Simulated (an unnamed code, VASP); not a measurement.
# One calculation of W, two programs

POSCAR

```
W
1.0
    0.0000000000      1.8676000000      2.1924000000
    1.8676000000      0.0000000000      2.1924000000
    1.8676000000      1.8676000000      0.0000000000
W
1
Direct
    0.0000000000      0.0000000000      0.0000000000
```

File INCAR.step1:

```
  PREC = Accurate
  ENCUT = 520
  ISMEAR = 0
  SIGMA = 0.15
  LREAL = False
  LASPH = True
  NELM = 100
  NBANDS = 13
  GGA = PE
  ALGO = Normal
  EDIFF = 1E-4
  LWAVE = True
  LCHARG = False
```

INCAR.step2

```
  PREC = Accurate
  ENCUT = 520
  EDIFF = 1E-6
  ISMEAR = 0
  SIGMA = 0.15
  LREAL = False
  LASPH = True
  NELM = 100
  ALGO = Normal
  ISIF = 2
  LWAVE = False
  LCHARG = False
  METAGGA = R2SCAN
  LMIXTAU = True
  NBANDS = 13
  ISTART = 1
```

File KPOINTS:

```
Automatic mesh
0
Gamma
  20 20 20
```

Input for the unnamed code:

```yaml
crystal:
  lattice:
    - [0.0, 1.8676, 2.1924]
    - [1.8676, 0.0, 2.1924]
    - [1.8676, 1.8676, 0.0]
  atoms:
    - { symbol: W, position: [0.0, 0.0, 0.0] }
basis:
  ecutwfc: 500
kpoints:
  mp_grid: { grid: [20, 20, 20] }
hamiltonian:
  xc: r2scan
scf:
  occupations: { method: gaussian, width: 0.15 }
output:
  forces: true
  stress: true
  eigenvalues: true
```

Change from the starting cell: strain -0.080 along x and y, +0.080 along z, atoms carried along.

Alike in both runs: task single point; functional r2SCAN; k mesh 20 × 20 × 20; occupations gaussian, width 0.15 eV; no spin polarisation.

```csv
,VASP,unnamed code
version,VASP 6.6.1,unnamed code
potentials or method,"VASP PAW PBE potentials, release 64 (W_sv)","scalar-relativistic, plane waves, PAW"
plane-wave cutoff (eV),520,500
valence electrons in the cell,14,14
```

```tsv
	VASP	unnamed code	unnamed code less VASP
gap on the k mesh at the Fermi level (eV)	none	none	-
pressure (GPa)	22.1	20.5	-1.55
traceless stress, the component that is largest in VASP (GPa)	4.13	4.35	+0.220
```

VASP's potentials were made for PBE, not for r2SCAN. A gap of «none» marks a metal or a gap that the smearing closes. The functional is the same, so the differences come from potentials, cutoffs and numerics.

Spin-orbit coupling is off throughout.
